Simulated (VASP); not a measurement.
# Mg3Zn4O8 (a cell with a defect) in VASP: notebook

Runs on Mg3Zn4O8 (a cell with a defect). Level: PBE. Tasks: single point.

Everything below comes from runs of VASP 6.6.1. Logs are shortened: lines on timing, memory, paths and dates and some standing lists are left out, and cuts for length are marked.

## Step 1: The cell of the first run

The cell holds a defect, 15 atoms: a = 6.161 Å, b = 6.161 Å, c = 6.598 Å, α = 105.53°, β = 105.53°, γ = 115.25°.

## Step 2: Single point, PBE (atoms taken out, then relaxed in part)

File INCAR:

```
SYSTEM = Mg3Zn4O8
PREC = Accurate ; ENCUT = 520
EDIFF = 1E-6 ; ISMEAR = 0
SIGMA = 0.05 ; LREAL = .FALSE.
LASPH = .TRUE. ; NELM = 120
ALGO = Normal ; ISIF = 2
LWAVE = .FALSE. ; LCHARG = .TRUE.
GGA = PE ; LELF = .TRUE.
LVHAR = .TRUE. ; NELECT = 104.0
NBANDS = 64 ; GGA_COMPAT = .FALSE.
```

File KPOINTS:

```
Automatic mesh
0
G
  4 4 4
  0 0 0
```

File POSCAR:

```
Mg3Zn4O8
1.0
   -1.6493974308      2.8568401521     -5.2034203606
   -1.6493974308      2.8568401521      5.2034203606
    6.5975897232     -0.0000000001      0.0000000000
Mg Zn O
3 4 8
Direct
    0.5983793167      0.0732757881      0.1716551048
    0.0841445920      0.5784026895      0.6645933596
    0.5861906701      0.0804487676      0.6645933596
    0.1606161879      0.1737611455      0.3288065305
    0.6550453849      0.6681903426      0.3288065305
    0.1629150350      0.1780601543      0.8409751893
    0.6705002197      0.6650614377      0.8355616573
    0.8666342973      0.7983302648      0.1649645620
    0.3995686299      0.2661963994      0.1657650292
    0.8944105614      0.7728561220      0.6683930249
    0.3955369029      0.2739824635      0.6683930249
    0.9715398898      0.3548479807      0.3456699170
    0.4908219363      0.8741300272      0.3456699170
    0.9650799835      0.3445973717      0.8096773552
    0.4696976893      0.8601110820      0.8298087713
```

Potentials or basis: VASP PAW PBE potentials, release 64 (Mg, Zn, O).

Launch:

```
$ cat potpaw_PBE.64/Mg/POTCAR potpaw_PBE.64/Zn/POTCAR potpaw_PBE.64/O/POTCAR > POTCAR
$ mpirun -np 1 vasp_std > vasp.out
```

OUTCAR:

```text
SYSTEM = Mg3Zn4O8
   PREC = Accurate
   ENCUT = 520
   EDIFF = 1E-6
   ISMEAR = 0
   LREAL = .FALSE.
   LASPH = .TRUE.
   NELM = 120
   ISIF = 2
   GGA = PE
   NELECT = 104.0

 ion  position               nearest neighbor table
   1  0.598  0.073  0.172-  13 1.93  12 1.93  15 2.00   9 2.04   5 3.06   4 3.06   7 3.15   3 3.26
                             2 3.26   3 3.34   2 3.34
   2  0.084  0.578  0.665-  12 1.91  14 1.93  15 1.98  10 2.00   6 3.15   4 3.15   7 3.23   7 3.23
                             1 3.26   3 3.29   5 3.31   3 3.31   6 3.33   1 3.34
   3  0.586  0.080  0.665-  13 1.91  14 1.93  15 1.98  11 2.00   6 3.15   5 3.15   7 3.23   7 3.23
                             1 3.26   2 3.29   4 3.31   2 3.31   6 3.33   1 3.34
   4  0.161  0.174  0.329-  12 1.93   8 1.96   9 2.03  11 2.06   1 3.06   2 3.15   3 3.31
   5  0.655  0.668  0.329-  13 1.93   8 1.96   9 2.03  10 2.06   1 3.06   3 3.15   2 3.31
   6  0.163  0.178  0.841-  14 1.90   9 2.01  11 2.05  10 2.05   2 3.15   3 3.15   3 3.33   2 3.33

   7  0.671  0.665  0.836-   8 1.91  10 2.00  11 2.00  15 2.06   1 3.15   2 3.23   3 3.23   3 3.23
                             2 3.23
   8  0.867  0.798  0.165-   7 1.91   4 1.96   5 1.96
   9  0.400  0.266  0.166-   6 2.01   5 2.03   4 2.03   1 2.04
  10  0.894  0.773  0.668-   7 2.00   2 2.00   6 2.05   5 2.06
  11  0.396  0.274  0.668-   7 2.00   3 2.00   6 2.05   4 2.06
  12  0.972  0.355  0.346-   2 1.91   4 1.93   1 1.93
  13  0.491  0.874  0.346-   3 1.91   5 1.93   1 1.93
  14  0.965  0.345  0.810-   6 1.90   2 1.93   3 1.93
  15  0.470  0.860  0.830-   3 1.98   2 1.98   1 2.00   7 2.06

  LATTYP: Found a face centered orthorhombic cell.
 ALAT       =     6.5975897233
 B/A-ratio  =     1.5773700939
 C/A-ratio  =     1.7320508075

  Lattice vectors:

 A1 = (   4.9481922924,   2.8568401520,   5.2034203606)
 A2 = (   3.2987948616,   5.7136803041,   0.0000000000)
 A3 = (  -1.6493974308,   2.8568401521,   5.2034203606)

Analysis of symmetry for initial positions (statically):
=====================================================================
 Subroutine PRICEL returns:
 Original cell was already a primitive cell.

 Routine SETGRP: Setting up the symmetry group for a
 face centered orthorhombic supercell.

 Subroutine GETGRP returns: Found  2 space group operations
 (whereof  1 operations were pure point group operations)
 out of a pool of  8 trial point group operations.

The static configuration has the point symmetry C_1 .
 The point group associated with its full space group is C_1h.

Analysis of symmetry for dynamics (positions and initial velocities):
=====================================================================
 Subroutine PRICEL returns:
 Original cell was already a primitive cell.

 Routine SETGRP: Setting up the symmetry group for a
 face centered orthorhombic supercell.

 Subroutine GETGRP returns: Found  2 space group operations
 (whereof  1 operations were pure point group operations)
 out of a pool of  8 trial point group operations.

The dynamic configuration has the point symmetry C_1 .
 The point group associated with its full space group is C_1h.

 Subroutine INISYM returns: Found  2 space group operations
 (whereof  1 operations are pure point group operations),
 and found     1 'primitive' translations

----------------------------------------------------------------------------------------

                                     Primitive cell

  volume of cell :     196.1508

  direct lattice vectors                    reciprocal lattice vectors
    -1.649397431  2.856840152 -5.203420361     0.000000000  0.175018543 -0.096090641
    -1.649397431  2.856840152  5.203420361     0.000000000  0.175018543  0.096090641
     6.597589723 -0.000000000  0.000000000     0.151570504  0.087509271  0.000000000

  length of vectors
     6.160976464  6.160976464  6.597589723     0.199661968  0.199661968  0.175018543

  position of ions in fractional coordinates (direct lattice)
     0.598379317  0.073275788  0.171655105
     0.084144592  0.578402690  0.664593360
     0.586190670  0.080448768  0.664593360
     0.160616188  0.173761146  0.328806531
     0.655045385  0.668190343  0.328806531
     0.162915035  0.178060154  0.840975189
     0.670500220  0.665061438  0.835561657
     0.866634297  0.798330265  0.164964562
     0.399568630  0.266196399  0.165765029
     0.894410561  0.772856122  0.668393025
     0.395536903  0.273982463  0.668393025
[... 40 lines left out ...]

  Shift w.r.t. Gamma in fractional coordinates (k-lattice)
     0.000000000  0.000000000  0.000000000

 Subroutine IBZKPT returns following result:
 ===========================================

 Found     24 irreducible k-points:

 Following reciprocal coordinates:
            Coordinates               Weight
  0.000000  0.000000  0.000000      1.000000
  0.250000 -0.000000  0.000000      4.000000
  0.000000 -0.250000  0.000000      4.000000
  0.500000 -0.000000  0.000000      2.000000
 -0.000000  0.500000  0.000000      2.000000
  0.250000  0.250000  0.000000      4.000000
[... 16 lines left out ...]
 -0.250000  0.250000  0.500000      2.000000
  0.500000  0.500000  0.500000      1.000000
   k-points           NKPTS =     24   k-points in BZ     NKDIM =     24   number of bands    NBANDS=     64
   number of dos      NEDOS =    301   number of ions     NIONS =     15
   total plane-waves  NPLWV = 115200
   dimension x,y,z NGX =    48 NGY =   48 NGZ =   50
   dimension x,y,z NGXF=    96 NGYF=   96 NGZF=  100
   ions per type =               3   4   8
   NGX,Y,Z   is equivalent  to a cutoff of  12.95, 12.95, 12.60 a.u.
   NGXF,Y,Z  is equivalent  to a cutoff of  25.90, 25.90, 25.20 a.u.
 SYSTEM =  Mg3Zn4O8
   PREC   = accura    normal or accurate (medium, high low for compatibility)
   ISTART =      0    job   : 0-new  1-cont  2-samecut
   ICHARG =      2    charge: 1-file 2-atom 10-const
   ISPIN  =      1    spin polarized calculation?
   LNONCOLLINEAR =      F non collinear calculations
   LSORBIT =      F    spin-orbit coupling
   LASPH  =      T    aspherical Exc in radial PAW
   ENCUT  =  520.0 eV  38.22 Ry    6.18 a.u.  11.46 11.46 12.27*2*pi/ulx,y,z
   NELM   =    120;   NELMIN=  2; NELMDL= -5     # of ELM steps
   EDIFF  = 0.1E-05   stopping-criterion for ELM
   LREAL  =      F    real-space projection
   EDIFFG = 0.1E-04   stopping-criterion for IOM
   NSW    =      0    number of steps for IOM
   IBRION =     -1    ionic relax: 0-MD 1-quasi-New 2-CG
   NFREE  =      0    steps in history (QN), initial steepest desc. (CG)
   ISIF   =      2    stress and relaxation
   ISYM   =      2    0-nonsym 1-usesym 2-fastsym
   POTIM  = 0.5000    time-step for ionic-motion
   TEBEG  =    0.0;   TEEND  =   0.0 temperature during run
   PSTRESS=    0.0 pullay stress
   NELECT =     104.0000    total number of electrons
   NUPDOWN=      -1.0000    fix difference up-down
   EMIN   =  10.00;   EMAX   =-10.00  energy-range for DOS
   EFERMI =   0.00;   METHOD = LEGACY
   ISMEAR =     0;   SIGMA  =   0.05  broadening in eV -4-tet -1-fermi 0-gaus
   EFERMI_NEDOS =   21; number of points for ismear=-14 and -15
   IALGO  =     38    algorithm
   IMIX   =      4    mixing-type and parameters
     AMIX     =   0.40;   BMIX     =  1.00
     AMIX_MAG =   1.60;   BMIX_MAG =  1.00
  volume/ion in A,a.u.               =      13.08        88.25
  Fermi-wavevector in a.u.,A,eV,Ry     =   1.325020  2.503925 23.887463  1.755679
  Thomas-Fermi vector in A             =   2.454512
   LORBIT       =      0    0 simple, 1 ext, 2 COOP (PROOUT), +10 PAW based schemes
   GGA     = PE    functional components
   LHFCALC =     F    Hartree Fock is set to
   AEXX    =    0.0000 exact exchange contribution
   IVDW    =     0    specifies the selected vdW correction
   LEPSILON=     F    determine dielectric tensor
   LRPA    =     F    only Hartree local field effects (RPA)
 non-spin polarized calculation
 Gauss-broadening in eV      SIGMA  =   0.05
  energy-cutoff  :      520.00
  volume of cell :      196.15
 maximum number of plane-waves:      5317
 NGX is ok and might be reduce to    48
   NGX = 23   NGY = 23   NGZ = 25

 number of electron     103.9999994 magnetization

 Free energy of the ion-electron system (eV)
  ---------------------------------------------------
  ext. energy  EPLUGINS =         0.00000000
  ---------------------------------------------------
  free energy    TOTEN  =       -72.26891199 eV

  energy without entropy =      -72.26891199  energy(sigma->0) =      -72.26891199

 E-fermi :   1.0841     XC(G=0):  -9.9593

 val. band max:        0.8535358230   @ k =   0.0000   0.0000   0.0000
 cond. band min:       2.2052195486   @ k =   0.0000   0.0000   0.0000
 fundamental gap:      1.3516837256
 Fermi energy:         1.0841045956

 k-point     1 :       0.0000    0.0000    0.0000
  band No.  band energies     occupation
      1     -16.9499      2.00000
      2     -16.4904      2.00000
      3     -16.4845      2.00000
      4     -16.2141      2.00000
      5     -15.8647      2.00000
      6     -15.3791      2.00000
[... 1597 lines left out ...]
     63       9.8845      0.00000
     64       9.9734      0.00000

------------------------ aborting loop because EDIFF is reached ----------------------------------------

  FORCE on cell =-STRESS in cart. coord.  units (eV):
  Direction    XX          YY          ZZ          XY          YZ          ZX
  --------------------------------------------------------------------------------------
  -------------------------------------------------------------------------------------
  Total       13.3327244     12.9859579     13.0774807      0.3003085      0.1611735      0.2791593
  in kB      108.9028712    106.0704523    106.8180182      2.4529468      1.3164792      2.2801974
  external PRESSURE =     107.2637806 kB  Pullay stress =       0.0000000 kB

 VOLUME and BASIS-vectors are now :
 -----------------------------------------------------------------------------
  energy-cutoff  :      520.00
  volume of cell :      196.15
      direct lattice vectors                 reciprocal lattice vectors
    -1.649397431  2.856840152 -5.203420361     0.000000000  0.175018543 -0.096090641
    -1.649397431  2.856840152  5.203420361     0.000000000  0.175018543  0.096090641
     6.597589723 -0.000000000  0.000000000     0.151570504  0.087509271  0.000000000

 POSITION                                       TOTAL-FORCE (eV/Angst)
 -----------------------------------------------------------------------------------
      0.02468      1.91881     -2.73233         0.000993      0.000573     -0.000318
      3.29191      1.89279      2.57183        -0.004464     -0.003445      0.009343
      3.28516      1.90448     -2.63159        -0.005216     -0.002143      0.009343
      1.61781      0.95526      0.06840        -0.001217      0.016449     -0.044179
     -0.01321      3.78027      0.06840         0.013637     -0.009278     -0.044179
      4.98601      0.97411      0.07881         0.000538      0.000311     -0.034243
      3.30982      3.81549     -0.02830        -0.022379     -0.012920      0.001302
     -1.65782      4.75654     -0.35541         0.022598      0.013047     -0.047135
     -0.00446      1.90198     -0.69399         0.002709      0.001564     -0.079051
      1.65980      4.76311     -0.63250        -0.019463      0.006737     -0.064235
      3.30548      1.91271     -0.63250        -0.003897     -0.020224     -0.064235
      0.09285      3.78928     -3.20891         0.016485      0.006522      0.096223
      0.02924      3.89945      1.99451         0.013891      0.011015      0.096223
      3.18174      3.74154     -3.22863        -0.012985     -0.007497      0.105368
      3.28135      3.79905      2.03148        -0.001231     -0.000711      0.059775
 -----------------------------------------------------------------------------------
    total drift:                               -0.000452     -0.000232     -0.000090

  FREE ENERGIE OF THE ION-ELECTRON SYSTEM (eV)
  ---------------------------------------------------
  free  energy   TOTEN  =       -72.2689119914 eV

  energy  without entropy=      -72.2689119914  energy(sigma->0) =      -72.26891199
```

It took 12 min on 1 thread of Oxide Virtual Turin-like, shared host; peak memory 0.43 GiB.

What came out:

| Property | Result |
| --- | --- |
| Free energy | -72.2689 eV |
| Largest force | 0.106 eV/Å |

Forces in eV/Å, atoms in the order of the input:
```
Mg   0.001  0.001  0.000
Mg  -0.004 -0.003  0.009
Mg  -0.005 -0.002  0.009
Zn  -0.001  0.016 -0.044
Zn   0.014 -0.009 -0.044
Zn   0.001  0.000 -0.034
Zn  -0.022 -0.013  0.001
O    0.023  0.013 -0.047
O    0.003  0.002 -0.079
O   -0.019  0.007 -0.064
O   -0.004 -0.020 -0.064
O    0.016  0.007  0.096
O    0.014  0.011  0.096
O   -0.013 -0.007  0.105
O   -0.001 -0.001  0.060
```

Caveat: the cell carries a net charge on a neutralising background, which shifts energy and pressure; the cell differs from its parent crystal (atoms taken out, then relaxed in part); the cell is charged against a uniform background, so pressure and absolute levels hang on convention.

## Step 3: Single point, PBE (atoms taken out, then relaxed in part)

File INCAR:

```
  PREC = Accurate
  ENCUT = 520
  EDIFF = 1E-6
  ISMEAR = 0
  SIGMA = 0.05
  LREAL = F
  LASPH = T
  NELM = 120
  ALGO = Normal
  ISIF = 2
  LWAVE = F
  LCHARG = F
  GGA = PE
  NELECT = 104.0
  NBANDS = 64
  GGA_COMPAT = F
```

File KPOINTS:

```
regular mesh
0
Gamma
  4 4 4
```

File POSCAR:

```
Mg3Zn4O8
1.0
   -1.6493974308      2.8568401521     -5.2034203606
   -1.6493974308      2.8568401521      5.2034203606
    6.5975897232     -0.0000000001      0.0000000000
Mg Zn O
3 4 8
Direct
    0.0983793150     -0.4267242077      0.1716551074
    0.0861906670      0.5804487745      0.6645933596
    0.5841445851      0.0784026926      0.6645933596
    0.1550453977      0.1681903507      0.3288065278
    0.6606161770      0.6737611301      0.3288065278
    0.1705002179      0.1650614463      0.8355616642
    0.6629150286      0.6780601556      0.8409751842
    0.8995686276      0.7661964058      0.1657650334
    0.3666343259      0.2983302332      0.1649645590
    0.8955368976      0.7739824652      0.6683930241
    0.3944105588      0.2728561265      0.6683930241
    0.9908219410      0.3741300304      0.3456699223
    0.4715398919      0.8548479813      0.3456699223
    0.9696976890      0.3601110787      0.8298087677
    0.4650799764      0.8445973734      0.8096773498
```

Potentials or basis: VASP PAW PBE potentials, release 64 (Mg, Zn, O).

Launch:

```
$ cat potpaw_PBE.64/Mg/POTCAR potpaw_PBE.64/Zn/POTCAR potpaw_PBE.64/O/POTCAR > POTCAR
$ mpirun -np 1 vasp_std > vasp.out
```

Run time: 12 min. Hardware: 1 thread of Oxide Virtual Turin-like, shared host; peak memory 0.43 GiB.

Results (log left out):

```
Free energy   : -72.2689 eV
Largest force : 0.106 eV/Å
```

Forces on the atoms (eV/Å):
```
Mg   0.001  0.001  0.000
Mg  -0.005 -0.002  0.009
Mg  -0.004 -0.003  0.009
Zn   0.014 -0.009 -0.044
Zn  -0.001  0.016 -0.044
Zn  -0.022 -0.013  0.001
Zn   0.001  0.000 -0.034
O    0.003  0.002 -0.079
O    0.023  0.013 -0.047
O   -0.004 -0.020 -0.064
O   -0.019  0.007 -0.064
O    0.014  0.011  0.096
O    0.016  0.007  0.096
O   -0.001 -0.001  0.060
O   -0.013 -0.008  0.105
```

Levels at points of the mesh, in eV from the Fermi level:
```csv
k point,band 49,band 50,band 51,band 52,band 53,band 54,band 55,band 56
"(0.00, 0.00, 0.00)",-0.87,-0.44,-0.35,-0.23,1.12,5.32,5.47,5.81
"(0.50, 0.00, 0.00)",-1.05,-0.87,-0.55,-0.32,3.55,3.90,5.84,5.94
"(0.00, 0.50, 0.00)",-1.06,-0.88,-0.49,-0.32,3.64,3.87,5.82,6.00
"(0.50, 0.50, 0.00)",-0.85,-0.79,-0.35,-0.27,3.03,4.75,5.41,5.53
"(0.00, 0.00, 0.50)",-1.05,-0.93,-0.38,-0.25,3.20,3.57,6.04,6.15
"(0.50, 0.50, 0.50)",-1.16,-0.88,-0.64,-0.32,4.26,4.43,5.44,5.80
```

Caveat: the cell carries a net charge on a neutralising background, which shifts energy and pressure; the cell differs from its parent crystal (atoms taken out, then relaxed in part); the cell is charged against a uniform background, so pressure and absolute levels hang on convention.

(Part 1 of 2 ends here.)
